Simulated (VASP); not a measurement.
Here is a VASP 6.6.1 calculation.

Contents of INCAR:

```
SYSTEM = Mg3Si
PREC = Accurate
ENCUT = 600
EDIFF = 1E-7
ISMEAR = -1
SIGMA = 0.05
LREAL = .False.
LASPH = .True.
NELM = 120
ALGO = Normal
ISIF = 3
LWAVE = .False.
LCHARG = .False.
GGA = PS
IBRION = 2
NSW = 60
EDIFFG = -0.01
PSTRESS = 300.0
GGA_COMPAT = .False.
NELMIN = 4
```

KPOINTS

```
regular mesh
0
Gamma
  9 6 5
  0 0 0
```

Contents of POSCAR:

```
Mg3Si
1.0
    3.1272510000      0.0000000000      0.0000000000
    0.0000000000      4.9351920000      0.0000000000
    0.0000000000      0.0000000000      5.1963370000
Si Mg
1 3
Direct
    0.5000000000      0.0000000000      0.1643670000
    0.5000000000      0.5000000000      0.8413820000
    0.0000000000      0.5000000000      0.3264760000
    0.0000000000      0.0000000000      0.6677750000
```

Potentials or basis: VASP PAW PBE potentials, release 64 (Si, Mg).

The run is started by

```bash
$ cat potpaw_PBE.64/Si/POTCAR potpaw_PBE.64/Mg/POTCAR > POTCAR
$ mpirun -np 1 vasp_std > vasp.out
```

(1) Predict the space group after relaxing (to 0.1 Å).

(2) What does it give for the band gap on the k mesh?

(3) Estimate the relaxed cell.

Answers

(1) Pmm2 (No. 25).

(2) zero (bands 5 and 6 overlap by 3.26 eV).

(3) a = 2.652 Å, b = 4.461 Å, c = 4.789 Å, α = 90.00°, β = 90.00°, γ = 90.00°.

Caveat: the cell is relaxed towards a set pressure, so the run minimises the enthalpy, not the energy.

The PBEsol cell relaxation behind this (4 atoms in its input) took 8.2 min of wall time on one MPI rank of Intel Xeon 8481C. The host was shared, so the time is rough.
